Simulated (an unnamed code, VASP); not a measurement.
## Cu: VASP beside the unnamed code

```xyz
1
Lattice="-1.4428 1.4497 1.3833 1.4428 -1.4359 1.3689 1.4428 1.4359 -1.3689" Properties=species:S:1:pos:R:3 pbc="T T T"
Cu    0.0000    0.0000    0.0000
```

Change from the starting cell: strain +0.0100 x Voigt [0, 0, 0, 1, 0, 0], atoms carried along.

Alike in both runs: task single point; functional PBEsol; k mesh 24 × 24 × 24; occupations gaussian, width 0.15 eV; no spin polarisation.

|  | VASP | unnamed code |
| --- | --- | --- |
| version | VASP 6.6.1 | unnamed code |
| potentials or method | VASP PAW PBE potentials, release 64 (Cu) | scalar-relativistic, plane waves, PAW |
| plane-wave cutoff (eV) | 520 | 420 |
| valence electrons in the cell | 11 | 19 |

The unnamed code gave:

```
gap on the k mesh at the Fermi level (eV)                     : none
pressure (GPa)                                                : -1.4
traceless stress, the component that is largest in VASP (GPa) : -0.97
```

What did VASP give for the same quantities?

gap on the k mesh at the Fermi level (eV): none; pressure (GPa): -0.5; traceless stress, the component that is largest in VASP (GPa): -0.95.

VASP's potentials were made for PBE, not for PBEsol. A gap of «none» marks a metal or a gap that the smearing closes. VASP's potentials hold 11 valence electrons a cell and the unnamed code's 19, so a difference there can come from the potentials and not from the codes.

Time and hardware:

- unnamed code: 16 s of wall time on 1 thread of an Intel Xeon 6975P-C (Granite Rapids), started by `dft run input.yaml --threads 1 --pin off --max-ram 2560MiB --backend cpu --events-out ev --progress --plain --runs-dir out`.

Each run was timed once on a host shared with other jobs, which can slow it. A time includes anything else that the run computed. The unnamed code was a development build.
